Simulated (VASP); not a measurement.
# InGaAsP (P222_1) in VASP: single point with PBEsol

Aim: the single point of InGaAsP with PBEsol.

Everything below comes from runs of VASP 6.6.1. Logs are shortened: lines on timing, memory, paths and dates and some standing lists are left out, and cuts for length are marked.

## 1. The cell of the first run

Symmetry: P222_1, No. 17, orthorhombic system. Conventional cell: a = 5.746 Å, b = 5.803 Å, c = 5.740 Å, α = 90.00°, β = 90.00°, γ = 90.00°. In (site symmetry 2) has 2 P at 2.54 Å and 2 As at 2.59 Å within 3.4 Å. Ga (site symmetry 2) has 2 P at 2.40 Å and 2 As at 2.46 Å within 3.2 Å. As (site symmetry 2) has 2 Ga at 2.46 Å and 2 In at 2.59 Å within 3.3 Å. Within 3.2 Å of P (site symmetry 2) lie 2 Ga at 2.40 Å and 2 In at 2.54 Å.

## 2. Single point, PBEsol

Input file INCAR:

```
ALGO = Normal
EDIFF = 1E-6
ENCUT = 520
GGA = PS
ISIF = 2
ISMEAR = 0
LASPH = True
LCHARG = True
LELF = True
LREAL = False
LVHAR = True
LWAVE = False
NBANDS = 46
NELM = 60
PREC = Accurate
SIGMA = 0.1
```

Input file KPOINTS:

```
k-points
0
Gamma
  6 6 6
```

Input file POSCAR:

```
InGaAsP
1.0
    4.0587021173     -4.0587021173      0.0000000000
    4.0629065606      4.0629065606      0.0000000000
    0.0000000000      0.0000000000      5.8032675918
In Ga As P
2 2 2 2
Direct
    0.0000000000     -0.0066894552      0.5000000000
    0.5000000000      0.5066894552      0.5000000000
    0.0000000000      0.5106375018      0.0000000000
    0.5000000000     -0.0106375018      0.0000000000
    0.2500000000      0.2500000000      0.7715306276
    0.7500000000      0.2500000000      0.2284693724
    0.7500000000      0.7500000000      0.7697554065
    0.2500000000      0.7500000000      0.2302445935
```

Potentials or basis: VASP PAW PBE potentials, release 64 (In_d, Ga_d, As, P).

The run is started by

```console
cat potpaw_PBE.64/In_d/POTCAR potpaw_PBE.64/Ga_d/POTCAR potpaw_PBE.64/As/POTCAR potpaw_PBE.64/P/POTCAR > POTCAR
mpirun -np 1 vasp_std > vasp.out
```

OUTCAR:

```text
EDIFF = 1E-6
   ENCUT = 520
   GGA = PS
   ISIF = 2
   ISMEAR = 0
   LASPH = True
   LREAL = False
   NELM = 60
   PREC = Accurate

 ion  position               nearest neighbor table
   1  0.000  0.993  0.500-   7 2.54   8 2.54   5 2.59   6 2.59   2 4.01   2 4.01
   2  0.500  0.507  0.500-   7 2.54   8 2.54   5 2.59   6 2.59   1 4.01   1 4.01
   3  0.000  0.511  0.000-   7 2.40   8 2.40   5 2.46   6 2.46
   4  0.500  0.989  0.000-   7 2.40   8 2.40   5 2.46   6 2.46
   5  0.250  0.250  0.772-   3 2.46   4 2.46   1 2.59   2 2.59
   6  0.750  0.250  0.228-   3 2.46   4 2.46   1 2.59   2 2.59
   7  0.750  0.750  0.770-   3 2.40   4 2.40   1 2.54   2 2.54
   8  0.250  0.750  0.230-   3 2.40   4 2.40   1 2.54   2 2.54

  LATTYP: Found a simple orthorhombic cell.
 ALAT       =     5.7398715799
 B/A-ratio  =     1.0010359083
 C/A-ratio  =     1.0110448485

  Lattice vectors:

 A1 = (   4.0587021173,  -4.0587021173,   0.0000000000)
 A2 = (   4.0629065606,   4.0629065606,   0.0000000000)
 A3 = (   0.0000000000,   0.0000000000,   5.8032675918)

Analysis of symmetry for initial positions (statically):
=====================================================================
 Subroutine PRICEL returns:
 Original cell was already a primitive cell.

 Routine SETGRP: Setting up the symmetry group for a
 simple orthorhombic supercell.

 Subroutine GETGRP returns: Found  4 space group operations
 (whereof  2 operations were pure point group operations)
 out of a pool of  8 trial point group operations.

The static configuration has the point symmetry C_2 .
 The point group associated with its full space group is D_2 .

Analysis of symmetry for dynamics (positions and initial velocities):
=====================================================================
 Subroutine PRICEL returns:
 Original cell was already a primitive cell.

 Routine SETGRP: Setting up the symmetry group for a
 simple orthorhombic supercell.

 Subroutine GETGRP returns: Found  4 space group operations
 (whereof  2 operations were pure point group operations)
 out of a pool of  8 trial point group operations.

The dynamic configuration has the point symmetry C_2 .
 The point group associated with its full space group is D_2 .

 Subroutine INISYM returns: Found  4 space group operations
 (whereof  2 operations are pure point group operations),
 and found     1 'primitive' translations

----------------------------------------------------------------------------------------

                                     Primitive cell

  volume of cell :     191.3932

  direct lattice vectors                    reciprocal lattice vectors
     4.058702117 -4.058702117  0.000000000     0.123192091 -0.123192091  0.000000000
     4.062906561  4.062906561  0.000000000     0.123064607  0.123064607  0.000000000
     0.000000000  0.000000000  5.803267592     0.000000000  0.000000000  0.172316714

  length of vectors
     5.739871580  5.745817561  5.803267592     0.174219926  0.174039637  0.172316714

  position of ions in fractional coordinates (direct lattice)
     0.000000000  0.993310545  0.500000000
     0.500000000  0.506689455  0.500000000
     0.000000000  0.510637502  0.000000000
     0.500000000  0.989362498  0.000000000
     0.250000000  0.250000000  0.771530628
     0.750000000  0.250000000  0.228469372
     0.750000000  0.750000000  0.769755407
     0.250000000  0.750000000  0.230244593

  ion indices of the primitive-cell ions
   primitive index   ion index
                 1           1
                 2           2
                 3           3
                 4           4
                 5           5
                 6           6
                 7           7
                 8           8

----------------------------------------------------------------------------------------

 KPOINTS: k-points

Automatic generation of k-mesh.
 Grid dimensions read from file:
 generate k-points for:    6    6    6

 Generating k-lattice:

  Cartesian coordinates                     Fractional coordinates (reciprocal lattice)
     0.020532015 -0.020532015  0.000000000     0.166666667  0.000000000  0.000000000
     0.020510768  0.020510768  0.000000000     0.000000000  0.166666667  0.000000000
     0.000000000  0.000000000  0.028719452     0.000000000  0.000000000  0.166666667

  Length of vectors
     0.029036654  0.029006606  0.028719452

  Shift w.r.t. Gamma in fractional coordinates (k-lattice)
     0.000000000  0.000000000  0.000000000

 Subroutine IBZKPT returns following result:
 ===========================================

 Found     64 irreducible k-points:

 Following reciprocal coordinates:
            Coordinates               Weight
  0.000000  0.000000  0.000000      1.000000
  0.166667  0.000000  0.000000      2.000000
  0.333333  0.000000  0.000000      2.000000
  0.500000  0.000000  0.000000      1.000000
  0.000000  0.166667  0.000000      2.000000
  0.166667  0.166667  0.000000      4.000000
[... 16 lines left out ...]
  0.333333  0.166667  0.166667      8.000000
  0.500000  0.166667  0.166667      4.000000
 [... further k-points ...]
   k-points           NKPTS =     64   k-points in BZ     NKDIM =     64   number of bands    NBANDS=     46
   number of dos      NEDOS =    301   number of ions     NIONS =      8
   total plane-waves  NPLWV = 110592
   dimension x,y,z NGX =    48 NGY =   48 NGZ =   48
   dimension x,y,z NGXF=    96 NGYF=   96 NGZF=   96
   ions per type =               2   2   2   2
   NGX,Y,Z   is equivalent  to a cutoff of  13.90, 13.89, 13.75 a.u.
   NGXF,Y,Z  is equivalent  to a cutoff of  27.80, 27.78, 27.50 a.u.
 SYSTEM =  unknown system
   PREC   = accura    normal or accurate (medium, high low for compatibility)
   ISTART =      0    job   : 0-new  1-cont  2-samecut
   ICHARG =      2    charge: 1-file 2-atom 10-const
   ISPIN  =      1    spin polarized calculation?
   LNONCOLLINEAR =      F non collinear calculations
   LSORBIT =      F    spin-orbit coupling
   LASPH  =      T    aspherical Exc in radial PAW
   ENCUT  =  520.0 eV  38.22 Ry    6.18 a.u.  10.67 10.68 10.79*2*pi/ulx,y,z
   NELM   =     60;   NELMIN=  2; NELMDL= -5     # of ELM steps
   EDIFF  = 0.1E-05   stopping-criterion for ELM
   LREAL  =      F    real-space projection
   EDIFFG = 0.1E-04   stopping-criterion for IOM
   NSW    =      0    number of steps for IOM
   IBRION =     -1    ionic relax: 0-MD 1-quasi-New 2-CG
   NFREE  =      0    steps in history (QN), initial steepest desc. (CG)
   ISIF   =      2    stress and relaxation
   ISYM   =      2    0-nonsym 1-usesym 2-fastsym
   POTIM  = 0.5000    time-step for ionic-motion
   TEBEG  =    0.0;   TEEND  =   0.0 temperature during run
   PSTRESS=    0.0 pullay stress
   NELECT =      72.0000    total number of electrons
   NUPDOWN=      -1.0000    fix difference up-down
   EMIN   =  10.00;   EMAX   =-10.00  energy-range for DOS
   EFERMI =   0.00;   METHOD = LEGACY
   ISMEAR =     0;   SIGMA  =   0.10  broadening in eV -4-tet -1-fermi 0-gaus
   EFERMI_NEDOS =   21; number of points for ismear=-14 and -15
   IALGO  =     38    algorithm
   IMIX   =      4    mixing-type and parameters
     AMIX     =   0.40;   BMIX     =  1.00
     AMIX_MAG =   1.60;   BMIX_MAG =  1.00
  volume/ion in A,a.u.               =      23.92       161.45
  Fermi-wavevector in a.u.,A,eV,Ry     =   1.181799  2.233275 19.002548  1.396648
  Thomas-Fermi vector in A             =   2.318065
   LORBIT       =      0    0 simple, 1 ext, 2 COOP (PROOUT), +10 PAW based schemes
   GGA     = PS    functional components
   LHFCALC =     F    Hartree Fock is set to
   AEXX    =    0.0000 exact exchange contribution
   IVDW    =     0    specifies the selected vdW correction
   LEPSILON=     F    determine dielectric tensor
   LRPA    =     F    only Hartree local field effects (RPA)
 non-spin polarized calculation
 Gauss-broadening in eV      SIGMA  =   0.10
  energy-cutoff  :      520.00
  volume of cell :      191.39
 maximum number of plane-waves:      5192
 NGX is ok and might be reduce to    48
   NGX = 21   NGY = 21   NGZ = 21

 number of electron      72.0000027 magnetization

 Free energy of the ion-electron system (eV)
  ---------------------------------------------------
  ext. energy  EPLUGINS =         0.00000000
  ---------------------------------------------------
  free energy    TOTEN  =       -36.42978520 eV

  energy without entropy =      -36.42974968  energy(sigma->0) =      -36.42976744

 E-fermi :   4.7187     XC(G=0):  -9.6168

 val. band max:        4.5484859901   @ k =   0.0000   0.0000   0.0000
 cond. band min:       4.8835723223   @ k =   0.0000   0.0000   0.0000
 fundamental gap:      0.3350863322
 Fermi energy:         4.7187003397

 k-point     1 :       0.0000    0.0000    0.0000
  band No.  band energies     occupation
      1     -10.2966      2.00000
      2     -10.2816      2.00000
      3     -10.2788      2.00000
      4     -10.2161      2.00000
      5     -10.2161      2.00000
      6     -10.1852      2.00000
[... 38 lines left out ...]
     45       8.3771      0.00000
     46       8.3992      0.00000

 k-point     2 :       0.1667    0.0000    0.0000
  band No.  band energies     occupation
      1     -10.2929      2.00000
      2     -10.2798      2.00000
      3     -10.2750      2.00000
      4     -10.2211      2.00000
      5     -10.2157      2.00000
      6     -10.1893      2.00000
[... 38 lines left out ...]
     45       8.7451      0.00000
     46       8.8700      0.00000

 k-point     3 :       0.3333    0.0000    0.0000
  band No.  band energies     occupation
      1     -10.2843      2.00000
      2     -10.2765      2.00000
      3     -10.2647      2.00000
      4     -10.2338      2.00000
      5     -10.2139      2.00000
      6     -10.1990      2.00000
[... 1018 lines left out ...]
     45       9.5887      0.00000
     46       9.6805      0.00000

 k-point    24 :       0.5000    0.1667    0.1667
  band No.  band energies     occupation
      1     -10.2757      2.00000
      2     -10.2757      2.00000
      3     -10.2495      2.00000
      4     -10.2495      2.00000
      5     -10.2100      2.00000
      6     -10.2100      2.00000
[... 38 lines left out ...]
     45       9.9729      0.00000
     46       9.9735      0.00000

 [... further k-points ...]
[... 5 lines left out ...]
  --------------------------------------------------------------------------------------
  -------------------------------------------------------------------------------------
  Total        0.1548522      0.1548522      0.0103132      0.0016644      0.0000000      0.0000000
  in kB        1.2962875      1.2962875      0.0863335      0.0139333      0.0000000      0.0000000
  external PRESSURE =       0.8929695 kB  Pullay stress =       0.0000000 kB

 VOLUME and BASIS-vectors are now :
 -----------------------------------------------------------------------------
  energy-cutoff  :      520.00
  volume of cell :      191.39
      direct lattice vectors                 reciprocal lattice vectors
     4.058702117 -4.058702117  0.000000000     0.123192091 -0.123192091  0.000000000
     4.062906561  4.062906561  0.000000000     0.123064607  0.123064607  0.000000000
     0.000000000  0.000000000  5.803267592     0.000000000  0.000000000  0.172316714

 POSITION                                       TOTAL-FORCE (eV/Angst)
 -----------------------------------------------------------------------------------
      4.03573      4.03573      2.90163        -0.005892     -0.005892      0.000000
      4.08798      0.02928      2.90163         0.005892      0.005892      0.000000
      2.07467      2.07467      0.00000         0.006502      0.006502      0.000000
      6.04904      1.99034      0.00000        -0.006502     -0.006502      0.000000
      2.03040      0.00105      4.47740         0.000000      0.000000     -0.013234
      4.05975     -2.02830      1.32587         0.000000      0.000000      0.013234
      6.09121      0.00315      4.46710         0.000000      0.000000      0.008744
      4.06186      2.03250      1.33617        -0.000000     -0.000000     -0.008744
 -----------------------------------------------------------------------------------
    total drift:                               -0.000000      0.000000      0.000000

  FREE ENERGIE OF THE ION-ELECTRON SYSTEM (eV)
  ---------------------------------------------------
  free  energy   TOTEN  =       -36.4297852046 eV

  energy  without entropy=      -36.4297496797  energy(sigma->0) =      -36.42976744
```

Wall time 19 min (1 thread of Intel Xeon 8259CL, shared host); peak memory 0.69 GiB.

What came out:

```yaml
Free_energy: -36.4298 eV
Pressure: 0.1 GPa
Largest_force: 0.013 eV/Å
Band_gap_on_the_k_mesh: 0.34 eV
```

Forces in eV/Å, atoms in the order of the input:
```
In  -0.006 -0.006  0.000
In   0.006  0.006  0.000
Ga   0.007  0.007  0.000
Ga  -0.007 -0.007  0.000
As   0.000  0.000 -0.013
As   0.000  0.000  0.013
P    0.000  0.000  0.009
P    0.000  0.000 -0.009
```

Caveat: semilocal functionals underestimate gaps, and a narrow one can read as zero; the PAW data sets were made with another functional, which shifts forces and pressure a little; spin-orbit coupling is left out, which moves the levels of the heavy elements. A k mesh can miss the band edges.
